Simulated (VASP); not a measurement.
# HgP (P6_3/mmc) in VASP: further runs

The runs below take HgP through relaxation of shape and atoms at fixed volume, relaxation of cell and atoms, with PBEsol.

All numbers are computed with VASP 6.6.1; they aren't measurements. Logs are shortened: lines on timing, memory, paths and dates and some standing lists are left out, and cuts for length are marked.

## 1. The cell of the first run

It takes space group P6_3/mmc (No. 194, hexagonal). Conventional cell: a = 3.651 Å, b = 3.651 Å, c = 6.809 Å, α = 90.00°, β = 90.00°, γ = 120.00°. Within 3.7 Å of Hg (site symmetry -3m) lie 6 P at 2.71 Å and 8 Hg at 3.40 to 3.65 Å. Within 3.7 Å of P (site symmetry -6m2) lie 6 Hg at 2.71 Å and 6 P at 3.65 Å.

## 2. Relaxation of shape and atoms at fixed volume, PBEsol (19.65 Å³/atom)

File INCAR:

```
PREC     = Accurate       # precision mode
ENCUT    = 600            # plane-wave cutoff, eV
EDIFF    = 1E-7           # SCF threshold, eV
ISMEAR   = 0              # smearing method
SIGMA    = 0.05           # smearing width, eV
LREAL    = F              # projectors in reciprocal space
LASPH    = T              # aspherical terms in the spheres
NELM     = 80             # most SCF steps
ALGO     = Normal         # electronic algorithm
ISIF     = 4              # what is computed and relaxed
LWAVE    = F              # write WAVECAR
LCHARG   = F              # write CHGCAR
GGA      = PS             # functional
IBRION   = 2              # ionic algorithm
NSW      = 60             # ionic steps
EDIFFG   = -0.01          # ionic threshold
```

File KPOINTS:

```
regular mesh
0
Gamma
  10 10 6
```

File POSCAR:

```
HgP
1.0
    3.6511253834      0.0000000000      0.0000000000
   -1.8255626917      3.1619673344      0.0000000000
    0.0000000000      0.0000000000      6.8094706047
Hg P
2 2
Direct
    0.0000000000      0.0000000000      0.0000000000
    0.0000000000      0.0000000000      0.5000000000
    0.3333333333      0.6666666667      0.2500000000
    0.6666666667      0.3333333333      0.7500000000
```

Potentials or basis: VASP PAW PBE potentials, release 64 (Hg, P).

Run with:

```sh
> cat potpaw_PBE.64/Hg/POTCAR potpaw_PBE.64/P/POTCAR > POTCAR
> mpirun -np 1 vasp_std > vasp.out
```

OUTCAR:

```text
PREC = Accurate
   ENCUT = 600
   EDIFF = 1E-7
   ISMEAR = 0
   LREAL = F
   LASPH = T
   NELM = 80
   ISIF = 4
   GGA = PS
   IBRION = 2
   NSW = 60
   EDIFFG = -0.01

 ion  position               nearest neighbor table
   1  0.000  0.000  0.000-   3 2.71   4 2.71   3 2.71   4 2.71   4 2.71   3 2.71   2 3.40   2 3.40

   2  0.000  0.000  0.500-   3 2.71   4 2.71   3 2.71   4 2.71   4 2.71   3 2.71   1 3.40   1 3.40

   3  0.333  0.667  0.250-   1 2.71   2 2.71   1 2.71   2 2.71   1 2.71   2 2.71
   4  0.667  0.333  0.750-   1 2.71   2 2.71   1 2.71   2 2.71   1 2.71   2 2.71

  LATTYP: Found a hexagonal cell.
 ALAT       =     3.6511253834
 C/A-ratio  =     1.8650333499

  Lattice vectors:

 A1 = (   3.6511253834,   0.0000000000,   0.0000000000)
 A2 = (  -1.8255626917,   3.1619673344,   0.0000000000)
 A3 = (   0.0000000000,   0.0000000000,   6.8094706047)

Analysis of symmetry for initial positions (statically):
=====================================================================
 Subroutine PRICEL returns:
 Original cell was already a primitive cell.

 Routine SETGRP: Setting up the symmetry group for a
 hexagonal supercell.

 Subroutine GETGRP returns: Found 24 space group operations
 (whereof 12 operations were pure point group operations)
 out of a pool of 24 trial point group operations.

The static configuration has the point symmetry D_3d.
 The point group associated with its full space group is D_6h.

Analysis of symmetry for dynamics (positions and initial velocities):
=====================================================================
 Subroutine PRICEL returns:
 Original cell was already a primitive cell.

 Routine SETGRP: Setting up the symmetry group for a
 hexagonal supercell.

 Subroutine GETGRP returns: Found 24 space group operations
 (whereof 12 operations were pure point group operations)
 out of a pool of 24 trial point group operations.

The dynamic configuration has the point symmetry D_3d.
 The point group associated with its full space group is D_6h.

 Subroutine INISYM returns: Found 24 space group operations
 (whereof 12 operations are pure point group operations),
 and found     1 'primitive' translations

----------------------------------------------------------------------------------------

                                     Primitive cell

  volume of cell :      78.6136

  direct lattice vectors                    reciprocal lattice vectors
     3.651125383  0.000000000  0.000000000     0.273888156  0.158129401  0.000000000
    -1.825562692  3.161967334  0.000000000     0.000000000  0.316258802  0.000000000
     0.000000000  0.000000000  6.809470605     0.000000000  0.000000000  0.146854294

  length of vectors
     3.651125383  3.651125383  6.809470605     0.316258802  0.316258802  0.146854294

  position of ions in fractional coordinates (direct lattice)
     0.000000000  0.000000000  0.000000000
     0.000000000  0.000000000  0.500000000
     0.333333333  0.666666667  0.250000000
     0.666666667  0.333333333  0.750000000

  ion indices of the primitive-cell ions
   primitive index   ion index
                 1           1
                 2           2
                 3           3
                 4           4

----------------------------------------------------------------------------------------

 KPOINTS: regular mesh

Automatic generation of k-mesh.
 Grid dimensions read from file:
 generate k-points for:   10   10    6

 Generating k-lattice:

  Cartesian coordinates                     Fractional coordinates (reciprocal lattice)
     0.027388816  0.015812940  0.000000000     0.100000000  0.000000000  0.000000000
     0.000000000  0.031625880  0.000000000     0.000000000  0.100000000  0.000000000
     0.000000000  0.000000000  0.024475716     0.000000000  0.000000000  0.166666667

  Length of vectors
     0.031625880  0.031625880  0.024475716

  Shift w.r.t. Gamma in fractional coordinates (k-lattice)
     0.000000000  0.000000000  0.000000000

 Subroutine IBZKPT returns following result:
 ===========================================

 Found     56 irreducible k-points:

 Following reciprocal coordinates:
            Coordinates               Weight
  0.000000  0.000000  0.000000      1.000000
  0.100000 -0.000000  0.000000      6.000000
  0.200000 -0.000000  0.000000      6.000000
  0.300000 -0.000000  0.000000      6.000000
  0.400000 -0.000000  0.000000      6.000000
  0.500000 -0.000000  0.000000      3.000000
[... 16 lines left out ...]
  0.300000  0.100000  0.166667     24.000000
  0.400000  0.100000  0.166667     24.000000
 [... further k-points ...]
   k-points           NKPTS =     56   k-points in BZ     NKDIM =     56   number of bands    NBANDS=     21
   number of dos      NEDOS =    301   number of ions     NIONS =      4
   total plane-waves  NPLWV =  48600
   dimension x,y,z NGX =    30 NGY =   30 NGZ =   54
   dimension x,y,z NGXF=    60 NGYF=   60 NGZF=  108
   ions per type =               2   2
   NGX,Y,Z   is equivalent  to a cutoff of  13.66, 13.66, 13.18 a.u.
   NGXF,Y,Z  is equivalent  to a cutoff of  27.32, 27.32, 26.37 a.u.
 SYSTEM =  unknown system
   PREC   = accura    normal or accurate (medium, high low for compatibility)
   ISTART =      0    job   : 0-new  1-cont  2-samecut
   ICHARG =      2    charge: 1-file 2-atom 10-const
   ISPIN  =      1    spin polarized calculation?
   LNONCOLLINEAR =      F non collinear calculations
   LSORBIT =      F    spin-orbit coupling
   LASPH  =      T    aspherical Exc in radial PAW
   ENCUT  =  600.0 eV  44.10 Ry    6.64 a.u.   7.29  7.29 13.60*2*pi/ulx,y,z
   NELM   =     80;   NELMIN=  2; NELMDL= -5     # of ELM steps
   EDIFF  = 0.1E-06   stopping-criterion for ELM
   LREAL  =      F    real-space projection
   EDIFFG = -.1E-01   stopping-criterion for IOM
   NSW    =     60    number of steps for IOM
   IBRION =      2    ionic relax: 0-MD 1-quasi-New 2-CG
   NFREE  =      1    steps in history (QN), initial steepest desc. (CG)
   ISIF   =      4    stress and relaxation
   ISYM   =      2    0-nonsym 1-usesym 2-fastsym
   POTIM  = 0.5000    time-step for ionic-motion
   TEBEG  =    0.0;   TEEND  =   0.0 temperature during run
   PSTRESS=    0.0 pullay stress
   NELECT =      34.0000    total number of electrons
   NUPDOWN=      -1.0000    fix difference up-down
   EMIN   =  10.00;   EMAX   =-10.00  energy-range for DOS
   EFERMI =   0.00;   METHOD = LEGACY
   ISMEAR =     0;   SIGMA  =   0.05  broadening in eV -4-tet -1-fermi 0-gaus
   EFERMI_NEDOS =   21; number of points for ismear=-14 and -15
   IALGO  =     38    algorithm
   IMIX   =      4    mixing-type and parameters
     AMIX     =   0.40;   BMIX     =  1.00
     AMIX_MAG =   1.60;   BMIX_MAG =  1.00
  volume/ion in A,a.u.               =      19.65       132.63
  Fermi-wavevector in a.u.,A,eV,Ry     =   1.238042  2.339560 20.854296  1.532748
  Thomas-Fermi vector in A             =   2.372584
   LORBIT       =      0    0 simple, 1 ext, 2 COOP (PROOUT), +10 PAW based schemes
   GGA     = PS    functional components
   LHFCALC =     F    Hartree Fock is set to
   AEXX    =    0.0000 exact exchange contribution
   IVDW    =     0    specifies the selected vdW correction
   LEPSILON=     F    determine dielectric tensor
   LRPA    =     F    only Hartree local field effects (RPA)
 conjugate gradient relaxation of ions
 non-spin polarized calculation
 Gauss-broadening in eV      SIGMA  =   0.05
  energy-cutoff  :      600.00
  volume of cell :       78.61
 maximum number of plane-waves:      2661
 NGX is ok and might be reduce to    30

--------------------------------------- Ionic step        1  -------------------------------------------

 number of electron      34.0000005 magnetization

 Free energy of the ion-electron system (eV)
  ---------------------------------------------------
  ext. energy  EPLUGINS =         0.00000000
  ---------------------------------------------------
  free energy    TOTEN  =       -10.61897456 eV

  energy without entropy =      -10.61628905  energy(sigma->0) =      -10.61763180

------------------------ aborting loop because EDIFF is reached ----------------------------------------

  FORCE on cell =-STRESS in cart. coord.  units (eV):
  Direction    XX          YY          ZZ          XY          YZ          ZX
  --------------------------------------------------------------------------------------
  -------------------------------------------------------------------------------------
  Total        1.1670303      1.1670303      1.3734302      0.0000000      0.0000000      0.0000000
  in kB       23.7845654     23.7845654     27.9910823      0.0000000      0.0000000      0.0000000
  external PRESSURE =      25.1867377 kB  Pullay stress =       0.0000000 kB

 VOLUME and BASIS-vectors are now :
 -----------------------------------------------------------------------------
  energy-cutoff  :      600.00
  volume of cell :       78.61
      direct lattice vectors                 reciprocal lattice vectors
     3.651125383  0.000000000  0.000000000     0.273888156  0.158129401  0.000000000
    -1.825562692  3.161967334  0.000000000     0.000000000  0.316258802  0.000000000
     0.000000000  0.000000000  6.809470605     0.000000000  0.000000000  0.146854294
[... 39 lines left out ...]
 POSITION                                       TOTAL-FORCE (eV/Angst)
 -----------------------------------------------------------------------------------
      0.00000      0.00000      0.00000        -0.000000     -0.000000     -0.000000
     -0.00000      0.00000      3.41039        -0.000000     -0.000000     -0.000000
     -0.00000      2.10623      1.70519         0.000000     -0.000000      0.000000
      1.82405      1.05312      5.11558        -0.000000      0.000000      0.000000
 -----------------------------------------------------------------------------------
    total drift:                                0.000000      0.000000      0.000000

  FREE ENERGIE OF THE ION-ELECTRON SYSTEM (eV)
  ---------------------------------------------------
  free  energy   TOTEN  =       -10.6192844564 eV

  energy  without entropy=      -10.6166360184  energy(sigma->0) =      -10.61796024

--------------------------------------- Ionic step        3  -------------------------------------------

 number of electron      34.0000006 magnetization

 Free energy of the ion-electron system (eV)
  ---------------------------------------------------
  ext. energy  EPLUGINS =         0.00000000
  ---------------------------------------------------
  free energy    TOTEN  =       -10.61979235 eV

  energy without entropy =      -10.61750699  energy(sigma->0) =      -10.61864967

 E-fermi :   4.6414     XC(G=0): -11.0489

 val. band max:        4.6119588960   @ k =   0.2000   0.1000   0.1667
 cond. band min:       4.6508605797   @ k =   0.2000   0.1000   0.5000
 fundamental gap:      0.0389016837
 Fermi energy:         4.6413736168

 k-point     1 :       0.0000    0.0000    0.0000
  band No.  band energies     occupation
      1      -7.8956      2.00000
      2      -5.9550      2.00000
      3      -3.5590      2.00000
      4      -2.9193      2.00000
      5      -2.8453      2.00000
      6      -2.8453      2.00000
[... 13 lines left out ...]
     20       8.9046      0.00000
     21      11.1451      0.00000
[... 529 lines left out ...]
 k-point    24 :       0.4000    0.1000    0.1667
  band No.  band energies     occupation
      1      -6.1720      2.00000
      2      -5.5416      2.00000
      3      -3.3950      2.00000
      4      -3.0616      2.00000
      5      -2.7878      2.00000
      6      -2.7591      2.00000
[... 13 lines left out ...]
     20       8.0269      0.00000
     21       8.9672      0.00000

 [... further k-points ...]
[... 5 lines left out ...]
  --------------------------------------------------------------------------------------
  -------------------------------------------------------------------------------------
  Total        1.1780528      1.1780528      1.2080896     -0.0000000      0.0000000      0.0000000
  in kB       24.0092096     24.0092096     24.6213723     -0.0000000      0.0000000      0.0000000
  external PRESSURE =      24.2132639 kB  Pullay stress =       0.0000000 kB

 VOLUME and BASIS-vectors are now :
 -----------------------------------------------------------------------------
  energy-cutoff  :      600.00
  volume of cell :       78.61
      direct lattice vectors                 reciprocal lattice vectors
     3.639046958  0.000000000  0.000000000     0.274797223  0.158654251 -0.000000000
    -1.819523479  3.151507111  0.000000000     0.000000000  0.317308502 -0.000000000
    -0.000000000  0.000000000  6.854748491    -0.000000000 -0.000000000  0.145884273

 POSITION                                       TOTAL-FORCE (eV/Angst)
 -----------------------------------------------------------------------------------
     -1.81952      3.15151      0.00000        -0.000000      0.000000      0.000000
     -1.81952      3.15151      3.42737        -0.000000     -0.000000      0.000000
     -0.00000      2.10100      1.71369         0.000000      0.000000      0.000000
      1.81952      1.05050      5.14106        -0.000000     -0.000000     -0.000000
 -----------------------------------------------------------------------------------
    total drift:                               -0.000000      0.000000      0.000000

  FREE ENERGIE OF THE ION-ELECTRON SYSTEM (eV)
  ---------------------------------------------------
  free  energy   TOTEN  =       -10.6197923530 eV

  energy  without entropy=      -10.6175069862  energy(sigma->0) =      -10.61864967

 reached required accuracy - stopping structural energy minimisation
```

Wall time 2 min (1 thread of Intel Xeon Platinum 8488C (Sapphire Rapids), shared host); peak memory 0.27 GiB.

What came out:

```yaml
Free_energy: -10.6198 eV
Energy_gained_by_relaxing: 0.2 meV/atom
Ionic_steps: 3
Pressure_after_relaxing: 2.4 GPa
Band_gap_on_the_k_mesh: zero (bands 17 and 18 overlap by 2.94 eV)
```

The path:
| step | energy change (eV) | largest force (eV/Å) | pressure (GPa) | volume (Å³) |
| --- | --- | --- | --- | --- |
| 1 | 0.0000 | 0.0000 | 2.52 | 78.61 |
| 2 | -0.0003 | 0.0000 | 2.51 | 78.61 |
| 3 | -0.0008 | 0.0000 | 2.42 | 78.61 |

Final structure:
```
Hg P
1.0
     3.63905    0.00000    0.00000
    -1.81952    3.15151    0.00000
     0.00000    0.00000    6.85475
Hg P
2 2
Cartesian
  -1.8195 3.1515 0.0000
  -1.8195 3.1515 3.4274
  0.0000 2.1010 1.7137
  1.8195 1.0505 5.1411
```

Caveat: the PAW data sets were made with another functional, which shifts forces and pressure a little; spin-orbit coupling is left out, which moves the levels of the heavy elements.

## 3. Relaxation of cell and atoms, PBEsol

This run uses another cell than the first one, of 20.05 Å³/atom.

File INCAR:

```
SYSTEM = HgP
PREC = Accurate ; ENCUT = 600
EDIFF = 1E-7 ; ISMEAR = 0
SIGMA = 0.05 ; LREAL = .False.
LASPH = .True. ; NELM = 60
ALGO = Normal ; ISIF = 3
LWAVE = .False. ; LCHARG = .False.
GGA = PS ; IBRION = 2
NSW = 50 ; EDIFFG = -0.01
```

File KPOINTS:

```
Automatic mesh
0
Gamma
  10 10 6
  0 0 0
```

File POSCAR:

```
HgP
1.0
    3.6757958979      0.0000000000      0.0000000000
   -1.8378979490      3.1833326267      0.0000000000
    0.0000000000      0.0000000000      6.8554819369
Hg P
2 2
Direct
    0.0000000000      0.0000000000      0.0000000000
    0.0000000000      0.0000000000      0.5000000000
    0.3333333333      0.6666666667      0.2500000000
    0.6666666667      0.3333333333      0.7500000000
```

Potentials or basis: VASP PAW PBE potentials, release 64 (Hg, P).

Run with:

```sh
> cat potpaw_PBE.64/Hg/POTCAR potpaw_PBE.64/P/POTCAR > POTCAR
> mpirun -np 1 vasp_std > vasp.out
```

OUTCAR:

```text
SYSTEM = HgP
   PREC = Accurate
   ENCUT = 600
   EDIFF = 1E-7
   ISMEAR = 0
   LREAL = .False.
   LASPH = .True.
   NELM = 60
   ISIF = 3
   GGA = PS
   IBRION = 2
   NSW = 50
   EDIFFG = -0.01

 ion  position               nearest neighbor table
   1  0.000  0.000  0.000-   3 2.73   4 2.73   4 2.73   3 2.73   4 2.73   3 2.73   2 3.43   2 3.43

   2  0.000  0.000  0.500-   3 2.73   4 2.73   4 2.73   3 2.73   4 2.73   3 2.73   1 3.43   1 3.43

   3  0.333  0.667  0.250-   1 2.73   2 2.73   1 2.73   2 2.73   1 2.73   2 2.73
   4  0.667  0.333  0.750-   1 2.73   2 2.73   1 2.73   2 2.73   1 2.73   2 2.73

  LATTYP: Found a hexagonal cell.
[... 265 lines left out ...]
--------------------------------------- Ionic step        3  -------------------------------------------

 number of electron      33.9999998 magnetization

 Free energy of the ion-electron system (eV)
  ---------------------------------------------------
  ext. energy  EPLUGINS =         0.00000000
  ---------------------------------------------------
  free energy    TOTEN  =       -10.63593325 eV

  energy without entropy =      -10.63337227  energy(sigma->0) =      -10.63465276

 E-fermi :   4.3448     XC(G=0): -10.9136

 val. band max:        4.3417741743   @ k =   0.2000   0.1000   0.5000
 cond. band min:       4.4800364554   @ k =   0.2000   0.2000   0.3333
 fundamental gap:      0.1382622810
 Fermi energy:         4.3448161740

 k-point     1 :       0.0000    0.0000    0.0000
  band No.  band energies     occupation
      1      -7.9663      2.00000
      2      -6.0915      2.00000
      3      -3.6360      2.00000
      4      -3.0814      2.00000
      5      -3.0263      2.00000
      6      -3.0263      2.00000
[... 565 lines left out ...]
     20       7.6854      0.00000
     21       8.6510      0.00000

 [... further k-points ...]
[... 5 lines left out ...]
  --------------------------------------------------------------------------------------
  -------------------------------------------------------------------------------------
  Total        0.0035223      0.0035223     -0.0065329     -0.0000000     -0.0000000      0.0000000
  in kB        0.0698490      0.0698490     -0.1295504     -0.0000000     -0.0000000      0.0000000
  external PRESSURE =       0.0033825 kB  Pullay stress =       0.0000000 kB
[... 19 lines left out ...]
  FREE ENERGIE OF THE ION-ELECTRON SYSTEM (eV)
  ---------------------------------------------------
  free  energy   TOTEN  =       -10.6359332473 eV

  energy  without entropy=      -10.6333722703  energy(sigma->0) =      -10.63465276

 reached required accuracy - stopping structural energy minimisation
```

It took 2.5 min on 1 thread of Intel Xeon Platinum 8488C (Sapphire Rapids), shared host; peak memory 0.29 GiB.

What came out:

* Free energy: -10.6359 eV
* Relaxed volume: 20.20 Å³/atom
* Relaxed cell: a = 3.684 Å, b = 3.684 Å, c = 6.874 Å, α = 90.00°, β = 90.00°, γ = 120.00°
* Space group after relaxing (to 0.1 Å): P6_3/mmc (No. 194)
* Energy gained by relaxing: 0.3 meV/atom
* Ionic steps: 3
* Pressure after relaxing: 0.0 GPa
* Band gap on the k mesh: zero (bands 17 and 18 overlap by 2.78 eV)

Step by step:
```
step  energy change (eV)  largest force (eV/Å)  pressure (GPa)  volume (Å³)
   1              0.0000                0.0000            0.62        80.22
   2             -0.0008                0.0000           -0.35        81.12
   3             -0.0011                0.0000            0.00        80.79
```

Final structure:
```
CELL_PARAMETERS angstrom
3.68411 0.00000 0.00000
-1.84205 3.19053 0.00000
0.00000 0.00000 6.87358
ATOMIC_POSITIONS crystal
Hg 0.00000 0.00000 0.00000
Hg 0.00000 0.00000 0.50000
P 0.33333 0.66667 0.25000
P 0.66667 0.33333 0.75000
```

Caveat: the PAW data sets were made with another functional, which shifts forces and pressure a little; spin-orbit coupling is left out, which moves the levels of the heavy elements.

(Part 1 of 2 ends here.)

The gap in the log of VASP goes by the Fermi energy; the results here count the filled bands.